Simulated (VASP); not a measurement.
# CdS (F-43m) in VASP: single point with PBEsol

Aim: the single point of CdS with PBEsol.

Everything below comes from runs of VASP 6.6.1. Logs are shortened: lines on timing, memory, paths and dates and some standing lists are left out, and cuts for length are marked.

### 1 The cell of the first run

Symmetry: F-43m, No. 216, cubic system. The conventional cell has a = 5.824 Å, b = 5.824 Å, c = 5.824 Å, α = 90.00°, β = 90.00°, γ = 90.00°. Within 3.3 Å of Cd (site symmetry -43m) lie 4 S at 2.52 Å. Within 3.3 Å of S (site symmetry -43m) lie 4 Cd at 2.52 Å.

### 2 Single point, PBEsol (24.70 Å³/atom)

The input, INCAR:

```
SYSTEM = CdS
PREC = Accurate
ENCUT = 520
EDIFF = 1E-6
ISMEAR = 0
SIGMA = 0.05
LREAL = .FALSE.
LASPH = .TRUE.
NELM = 60
ALGO = Normal
ISIF = 2
LWAVE = .FALSE.
LCHARG = .FALSE.
GGA = PS
NBANDS = 16
```

The input, KPOINTS:

```
Automatic mesh
0
G
  10 10 10
  0 0 0
```

The input, POSCAR:

```
CdS
1.0
    0.0000000000      2.9121634773      2.9121634773
    2.9121634773      0.0000000000      2.9121634773
    2.9121634773      2.9121634773      0.0000000000
Cd S
1 1
Direct
    0.0000000000      0.0000000000      0.0000000000
    0.7500000000      0.7500000000      0.7500000000
```

Potentials or basis: VASP PAW PBE potentials, release 64 (Cd, S).

On the command line:

```bash
> cat potpaw_PBE.64/Cd/POTCAR potpaw_PBE.64/S/POTCAR > POTCAR
> mpirun -np 1 vasp_std > vasp.out
```

OUTCAR:

```text
SYSTEM = CdS
   PREC = Accurate
   ENCUT = 520
   EDIFF = 1E-6
   ISMEAR = 0
   LREAL = .FALSE.
   LASPH = .TRUE.
   NELM = 60
   ISIF = 2
   GGA = PS

 ion  position               nearest neighbor table
   1  0.000  0.000  0.000-   2 2.52   2 2.52   2 2.52   2 2.52
   2  0.750  0.750  0.750-   1 2.52   1 2.52   1 2.52   1 2.52

  LATTYP: Found a face centered cubic cell.
 ALAT       =     5.8243269546

  Lattice vectors:

 A1 = (   0.0000000000,   2.9121634773,   2.9121634773)
 A2 = (   2.9121634773,   0.0000000000,   2.9121634773)
 A3 = (   2.9121634773,   2.9121634773,   0.0000000000)

Analysis of symmetry for initial positions (statically):
=====================================================================
 Subroutine PRICEL returns:
 Original cell was already a primitive cell.

 Routine SETGRP: Setting up the symmetry group for a
 face centered cubic supercell.

 Subroutine GETGRP returns: Found 24 space group operations
 (whereof 24 operations were pure point group operations)
 out of a pool of 48 trial point group operations.

The static configuration has the point symmetry T_d .

Analysis of symmetry for dynamics (positions and initial velocities):
=====================================================================
 Subroutine PRICEL returns:
 Original cell was already a primitive cell.

 Routine SETGRP: Setting up the symmetry group for a
 face centered cubic supercell.

 Subroutine GETGRP returns: Found 24 space group operations
 (whereof 24 operations were pure point group operations)
 out of a pool of 48 trial point group operations.

The dynamic configuration has the point symmetry T_d .

 Subroutine INISYM returns: Found 24 space group operations
 (whereof 24 operations are pure point group operations),
 and found     1 'primitive' translations

----------------------------------------------------------------------------------------

                                     Primitive cell

  volume of cell :      49.3943

  direct lattice vectors                    reciprocal lattice vectors
     0.000000000  2.912163477  2.912163477    -0.171693658  0.171693658  0.171693658
     2.912163477  0.000000000  2.912163477     0.171693658 -0.171693658  0.171693658
     2.912163477  2.912163477  0.000000000     0.171693658  0.171693658 -0.171693658

  length of vectors
     4.118421085  4.118421085  4.118421085     0.297382139  0.297382139  0.297382139

  position of ions in fractional coordinates (direct lattice)
     0.000000000  0.000000000  0.000000000
     0.750000000  0.750000000  0.750000000

  ion indices of the primitive-cell ions
   primitive index   ion index
                 1           1
                 2           2

----------------------------------------------------------------------------------------

 KPOINTS: Automatic mesh

Automatic generation of k-mesh.
 Grid dimensions read from file:
 generate k-points for:   10   10   10

 Generating k-lattice:

  Cartesian coordinates                     Fractional coordinates (reciprocal lattice)
    -0.017169366  0.017169366  0.017169366     0.100000000  0.000000000  0.000000000
     0.017169366 -0.017169366  0.017169366     0.000000000  0.100000000  0.000000000
     0.017169366  0.017169366 -0.017169366     0.000000000  0.000000000  0.100000000

  Length of vectors
     0.029738214  0.029738214  0.029738214

  Shift w.r.t. Gamma in fractional coordinates (k-lattice)
     0.000000000  0.000000000  0.000000000

 Subroutine IBZKPT returns following result:
 ===========================================

 Found     47 irreducible k-points:

 Following reciprocal coordinates:
            Coordinates               Weight
  0.000000  0.000000  0.000000      1.000000
  0.100000  0.000000  0.000000      8.000000
  0.200000  0.000000  0.000000      8.000000
  0.300000  0.000000  0.000000      8.000000
  0.400000  0.000000  0.000000      8.000000
  0.500000  0.000000  0.000000      4.000000
[... 16 lines left out ...]
  0.300000  0.300000  0.000000      6.000000
  0.400000  0.300000  0.000000     24.000000
 [... further k-points ...]
   k-points           NKPTS =     47   k-points in BZ     NKDIM =     47   number of bands    NBANDS=     16
   number of dos      NEDOS =    301   number of ions     NIONS =      2
   total plane-waves  NPLWV =  32768
   dimension x,y,z NGX =    32 NGY =   32 NGZ =   32
   dimension x,y,z NGXF=    64 NGYF=   64 NGZF=   64
   ions per type =               1   1
   NGX,Y,Z   is equivalent  to a cutoff of  12.92, 12.92, 12.92 a.u.
   NGXF,Y,Z  is equivalent  to a cutoff of  25.83, 25.83, 25.83 a.u.
 SYSTEM =  CdS
   PREC   = accura    normal or accurate (medium, high low for compatibility)
   ISTART =      0    job   : 0-new  1-cont  2-samecut
   ICHARG =      2    charge: 1-file 2-atom 10-const
   ISPIN  =      1    spin polarized calculation?
   LNONCOLLINEAR =      F non collinear calculations
   LSORBIT =      F    spin-orbit coupling
   LASPH  =      T    aspherical Exc in radial PAW
   ENCUT  =  520.0 eV  38.22 Ry    6.18 a.u.   7.66  7.66  7.66*2*pi/ulx,y,z
   NELM   =     60;   NELMIN=  2; NELMDL= -5     # of ELM steps
   EDIFF  = 0.1E-05   stopping-criterion for ELM
   LREAL  =      F    real-space projection
   EDIFFG = 0.1E-04   stopping-criterion for IOM
   NSW    =      0    number of steps for IOM
   IBRION =     -1    ionic relax: 0-MD 1-quasi-New 2-CG
   NFREE  =      0    steps in history (QN), initial steepest desc. (CG)
   ISIF   =      2    stress and relaxation
   ISYM   =      2    0-nonsym 1-usesym 2-fastsym
   POTIM  = 0.5000    time-step for ionic-motion
   TEBEG  =    0.0;   TEEND  =   0.0 temperature during run
   PSTRESS=    0.0 pullay stress
   NELECT =      18.0000    total number of electrons
   NUPDOWN=      -1.0000    fix difference up-down
   EMIN   =  10.00;   EMAX   =-10.00  energy-range for DOS
   EFERMI =   0.00;   METHOD = LEGACY
   ISMEAR =     0;   SIGMA  =   0.05  broadening in eV -4-tet -1-fermi 0-gaus
   EFERMI_NEDOS =   21; number of points for ismear=-14 and -15
   IALGO  =     38    algorithm
   IMIX   =      4    mixing-type and parameters
     AMIX     =   0.40;   BMIX     =  1.00
     AMIX_MAG =   1.60;   BMIX_MAG =  1.00
  volume/ion in A,a.u.               =      24.70       166.66
  Fermi-wavevector in a.u.,A,eV,Ry     =   1.169338  2.209728 18.603932  1.367350
  Thomas-Fermi vector in A             =   2.305812
   LORBIT       =      0    0 simple, 1 ext, 2 COOP (PROOUT), +10 PAW based schemes
   GGA     = PS    functional components
   LHFCALC =     F    Hartree Fock is set to
   AEXX    =    0.0000 exact exchange contribution
   IVDW    =     0    specifies the selected vdW correction
   LEPSILON=     F    determine dielectric tensor
   LRPA    =     F    only Hartree local field effects (RPA)
 non-spin polarized calculation
 Gauss-broadening in eV      SIGMA  =   0.05
  energy-cutoff  :      520.00
  volume of cell :       49.39
 maximum number of plane-waves:      1363
   NGX = 15   NGY = 15   NGZ = 15

 number of electron      18.0000004 magnetization

 Free energy of the ion-electron system (eV)
  ---------------------------------------------------
  ext. energy  EPLUGINS =         0.00000000
  ---------------------------------------------------
  free energy    TOTEN  =        -6.81345039 eV

  energy without entropy =       -6.81345039  energy(sigma->0) =       -6.81345039

 E-fermi :   1.4588     XC(G=0):  -9.3994

 val. band max:        1.2501507747   @ k =   0.0000   0.0000   0.0000
 cond. band min:       2.2677322022   @ k =   0.0000   0.0000   0.0000
 fundamental gap:      1.0175814275
 Fermi energy:         1.4587884781

 k-point     1 :       0.0000    0.0000    0.0000
  band No.  band energies     occupation
      1     -11.1624      2.00000
      2      -6.4956      2.00000
      3      -6.4956      2.00000
      4      -6.4956      2.00000
      5      -6.0011      2.00000
      6      -6.0011      2.00000
[... 8 lines left out ...]
     15      12.7031      0.00000
     16      12.7031      0.00000

 k-point     2 :       0.1000    0.0000    0.0000
  band No.  band energies     occupation
      1     -11.1204      2.00000
      2      -6.4804      2.00000
      3      -6.4804      2.00000
      4      -6.4627      2.00000
      5      -6.0021      2.00000
      6      -6.0021      2.00000
[... 8 lines left out ...]
     15      12.2165      0.00000
     16      12.9868      0.00000

 k-point     3 :       0.2000    0.0000    0.0000
  band No.  band energies     occupation
      1     -11.0098      2.00000
      2      -6.4431      2.00000
      3      -6.4431      2.00000
      4      -6.3486      2.00000
      5      -6.0009      2.00000
      6      -6.0009      2.00000
[... 8 lines left out ...]
     15      11.7878      0.00000
     16      12.6751      0.00000

 k-point     4 :       0.3000    0.0000    0.0000
  band No.  band energies     occupation
      1     -10.8725      2.00000
      2      -6.4040      2.00000
      3      -6.4040      2.00000
      4      -6.1232      2.00000
      5      -5.9902      2.00000
      6      -5.9902      2.00000
[... 8 lines left out ...]
     15      12.0435      0.00000
     16      12.1542      0.00000
[... 324 lines left out ...]
 k-point    22 :      -0.2000    0.2000    0.0000
  band No.  band energies     occupation
      1     -10.8265      2.00000
      2      -6.3785      2.00000
      3      -6.3654      2.00000
      4      -6.1195      2.00000
      5      -6.0220      2.00000
      6      -5.9247      2.00000
[... 8 lines left out ...]
     15      13.2000      0.00000
     16      14.7162      0.00000

 k-point    23 :       0.3000    0.3000    0.0000
  band No.  band energies     occupation
      1     -10.7796      2.00000
      2      -6.2851      2.00000
      3      -6.2758      2.00000
      4      -6.2758      2.00000
      5      -5.9665      2.00000
      6      -5.9424      2.00000
[... 8 lines left out ...]
     15      13.2252      0.00000
     16      16.2811      0.00000

 k-point    24 :       0.4000    0.3000    0.0000
  band No.  band energies     occupation
      1     -10.6939      2.00000
      2      -6.2898      2.00000
      3      -6.2310      2.00000
      4      -6.1936      2.00000
      5      -5.9328      2.00000
      6      -5.8153      2.00000
[... 8 lines left out ...]
     15      13.5735      0.00000
     16      15.7530      0.00000

 [... further k-points ...]

------------------------ aborting loop because EDIFF is reached ----------------------------------------

  FORCE on cell =-STRESS in cart. coord.  units (eV):
  Direction    XX          YY          ZZ          XY          YZ          ZX
  --------------------------------------------------------------------------------------
  -------------------------------------------------------------------------------------
  Total        0.1206618      0.1206618      0.1206618      0.0000000     -0.0000000      0.0000000
  in kB        3.9138410      3.9138410      3.9138410      0.0000000     -0.0000000      0.0000000
  external PRESSURE =       3.9138410 kB  Pullay stress =       0.0000000 kB

 VOLUME and BASIS-vectors are now :
 -----------------------------------------------------------------------------
  energy-cutoff  :      520.00
  volume of cell :       49.39
      direct lattice vectors                 reciprocal lattice vectors
     0.000000000  2.912163477  2.912163477    -0.171693658  0.171693658  0.171693658
     2.912163477  0.000000000  2.912163477     0.171693658 -0.171693658  0.171693658
     2.912163477  2.912163477  0.000000000     0.171693658  0.171693658 -0.171693658

 POSITION                                       TOTAL-FORCE (eV/Angst)
 -----------------------------------------------------------------------------------
      0.00000      0.00000      0.00000         0.000000      0.000000      0.000000
      4.36825      4.36825      4.36825        -0.000000     -0.000000     -0.000000
 -----------------------------------------------------------------------------------
    total drift:                                0.000000      0.000000      0.000000

  FREE ENERGIE OF THE ION-ELECTRON SYSTEM (eV)
  ---------------------------------------------------
  free  energy   TOTEN  =        -6.8134503865 eV

  energy  without entropy=       -6.8134503865  energy(sigma->0) =       -6.81345039
```

Run time: 14 s. Hardware: 1 thread of Intel Xeon 6975P-C (Granite Rapids), shared host; peak memory 0.19 GiB.

Results:

```yaml
Free_energy: -6.8135 eV
Pressure: 0.4 GPa
Band_gap_on_the_k_mesh: 1.02 eV
```

Caveat: the PAW data sets were made with another functional, which shifts forces and pressure a little.
